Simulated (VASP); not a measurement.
# SnTe3 (Fm-3m) in VASP: further runs, part 2 of 2

VASP 6.6.1. Earlier steps stand in the parts before.

## (4) Relaxation of cell and atoms, PBE

INCAR

```
  PREC = Accurate
  ENCUT = 600
  EDIFF = 1E-7
  ISMEAR = 0
  SIGMA = 0.1
  LREAL = F
  LASPH = T
  NELM = 80
  ALGO = Normal
  ISIF = 3
  LWAVE = F
  LCHARG = F
  GGA = PE
  IBRION = 2
  NSW = 100
  EDIFFG = -0.01
```

KPOINTS

```
regular mesh
0
Gamma
  10 10 10
```

POSCAR

```
SnTe3
1.0
    0.0000000000      3.8612189300      3.8612189300
    3.8612189300      0.0000000000      3.8612189300
    3.8612189300      3.8612189300      0.0000000000
Sn Te
1 3
Direct
    0.0000000000      0.0000000000      0.0000000000
    0.2500000000      0.2500000000      0.2500000000
    0.7500000000      0.7500000000      0.7500000000
    0.5000000000      0.5000000000      0.5000000000
```

Potentials or basis: VASP PAW PBE potentials, release 64 (Sn_d, Te).

Started as:

```console
cat potpaw_PBE.64/Sn_d/POTCAR potpaw_PBE.64/Te/POTCAR > POTCAR
mpirun -np 1 vasp_std > vasp.out
```

OUTCAR:

```text
PREC = Accurate
   ENCUT = 600
   EDIFF = 1E-7
   ISMEAR = 0
   LREAL = F
   LASPH = T
   NELM = 80
   ISIF = 3
   GGA = PE
   IBRION = 2
   NSW = 100
   EDIFFG = -0.01

 ion  position               nearest neighbor table
   1  0.000  0.000  0.000-   2 3.34   3 3.34   3 3.34   3 3.34   3 3.34   2 3.34   2 3.34   2 3.34

   2  0.250  0.250  0.250-   1 3.34   4 3.34   1 3.34   1 3.34   1 3.34   4 3.34   4 3.34   4 3.34

   3  0.750  0.750  0.750-   1 3.34   4 3.34   4 3.34   4 3.34   4 3.34   1 3.34   1 3.34   1 3.34

   4  0.500  0.500  0.500-   2 3.34   3 3.34   2 3.34   2 3.34   2 3.34   3 3.34   3 3.34   3 3.34

  LATTYP: Found a face centered cubic cell.
 ALAT       =     7.7224378600

  Lattice vectors:

 A1 = (   0.0000000000,   3.8612189300,   3.8612189300)
 A2 = (   3.8612189300,   0.0000000000,   3.8612189300)
 A3 = (   3.8612189300,   3.8612189300,   0.0000000000)

Analysis of symmetry for initial positions (statically):
=====================================================================
 Subroutine PRICEL returns:
 Original cell was already a primitive cell.

[... 176 lines left out ...]

 val. band max:        7.5820484522   @ k =   0.3000   0.2000   0.1000
 cond. band min:       7.6066923369   @ k =  -0.4000   0.5000   0.1000
 fundamental gap:      0.0246438847
 Fermi energy:         7.5842742042

 k-point     1 :       0.0000    0.0000    0.0000
  band No.  band energies     occupation
      1     -13.9209      2.00000
      2     -13.9209      2.00000
      3     -13.9209      2.00000
      4     -13.9176      2.00000
      5     -13.9176      2.00000
      6      -5.7434      2.00000
[... 541 lines left out ...]
     19       9.5239      0.00000
     20      10.1221      0.00000

 [... further k-points ...]

------------------------ aborting loop because EDIFF is reached ----------------------------------------

  FORCE on cell =-STRESS in cart. coord.  units (eV):
  Direction    XX          YY          ZZ          XY          YZ          ZX
  --------------------------------------------------------------------------------------
  -------------------------------------------------------------------------------------
  Total       -0.0381828     -0.0381828     -0.0381828     -0.0000000      0.0000000      0.0000000
  in kB       -0.5313427     -0.5313427     -0.5313427     -0.0000000      0.0000000      0.0000000
  external PRESSURE =      -0.5313427 kB  Pullay stress =       0.0000000 kB

 VOLUME and BASIS-vectors are now :
 -----------------------------------------------------------------------------
  energy-cutoff  :      600.00
  volume of cell :      115.13
      direct lattice vectors                 reciprocal lattice vectors
     0.000000000  3.861218930  3.861218930    -0.129492787  0.129492787  0.129492787
     3.861218930  0.000000000  3.861218930     0.129492787 -0.129492787  0.129492787
     3.861218930  3.861218930  0.000000000     0.129492787  0.129492787 -0.129492787

 POSITION                                       TOTAL-FORCE (eV/Angst)
 -----------------------------------------------------------------------------------
      0.00000      0.00000      0.00000         0.000000      0.000000      0.000000
      1.93061      1.93061      1.93061        -0.000000     -0.000000     -0.000000
      5.79183      5.79183      5.79183         0.000000      0.000000      0.000000
      3.86122      3.86122      3.86122         0.000000      0.000000      0.000000
 -----------------------------------------------------------------------------------
    total drift:                               -0.000000     -0.000000     -0.000000

  FREE ENERGIE OF THE ION-ELECTRON SYSTEM (eV)
  ---------------------------------------------------
  free  energy   TOTEN  =       -12.6411917224 eV

  energy  without entropy=      -12.6283983635  energy(sigma->0) =      -12.63479504

 reached required accuracy - stopping structural energy minimisation
```

CONTCAR:

```text
SnTe3
   1.00000000000000
     0.0000000000000000    3.8612189300000002    3.8612189300000002
     3.8612189300000002    0.0000000000000000    3.8612189300000002
     3.8612189300000002    3.8612189300000002    0.0000000000000000
  Sn              Te
     1     3
Direct
     0.0000000000000000    0.0000000000000000    0.0000000000000000
     0.2500000000000000    0.2500000000000000    0.2500000000000000
     0.7500000000000000    0.7500000000000000    0.7500000000000000
     0.5000000000000000    0.5000000000000000    0.5000000000000000

  0.00000000E+00  0.00000000E+00  0.00000000E+00
  0.00000000E+00  0.00000000E+00  0.00000000E+00
  0.00000000E+00  0.00000000E+00  0.00000000E+00
  0.00000000E+00  0.00000000E+00  0.00000000E+00
```

Run time: 91 s. Hardware: 1 thread of Intel Xeon 6975P-C (Granite Rapids), shared host; peak memory 0.39 GiB.

Results:

```yaml
Free_energy: -12.6412 eV
Pressure_after_relaxing: -0.1 GPa
Band_gap_on_the_k_mesh: zero (bands 16 and 17 overlap by 2.23 eV)
```

Final structure:
```
Sn Te
1.0
     0.00000    3.86122    3.86122
     3.86122    0.00000    3.86122
     3.86122    3.86122    0.00000
Sn Te
1 3
Direct
  0.00000 0.00000 0.00000
  0.25000 0.25000 0.25000
  0.75000 0.75000 0.75000
  0.50000 0.50000 0.50000
```

Levels at points of the mesh, in eV from the Fermi level:
```csv
k point,band 13,band 14,band 15,band 16,band 17,band 18,band 19,band 20
"(0.00, 0.00, 0.00)",-3.15,-3.15,-3.15,-1.70,-1.70,-1.70,3.22,3.22
"(0.50, 0.00, 0.00)",-3.29,-1.88,-1.80,0.52,0.52,1.41,1.94,1.94
"(0.50, 0.50, 0.00)",-0.82,-0.46,-0.46,0.16,0.32,0.32,2.25,3.42
```

Caveat: the relaxation stopped at its first step, so nothing moved; spin-orbit coupling is left out, which moves the levels of the heavy elements.

## (5) The runs side by side

| task | cell | k mesh | cutoff (eV) | gap on the mesh (eV) | pressure (GPa) |
| --- | --- | --- | --- | --- | --- |
| single point | as given | 4 × 4 × 4 | 520 | none | 0.3 |
| single point | as given | 10 × 10 × 10 | 520 | none | -0.1 |
| relaxation of cell and atoms | relaxed | 10 × 10 × 10 | 600 | none | -0.1 |

Alike in all rows: level PBE; potentials or basis VASP PAW PBE potentials, release 64 (Sn_d, Te); no spin polarisation; smearing gaussian 0.1 eV.

Caveats: spin-orbit coupling is left out, which moves the levels of the heavy elements; the relaxation stopped at its first step, so nothing moved (at least some runs).

Total energies depend on the potentials used, so only differences within one code and one set of settings carry meaning.

The gap in the log of VASP goes by the Fermi energy; the results here count the filled bands.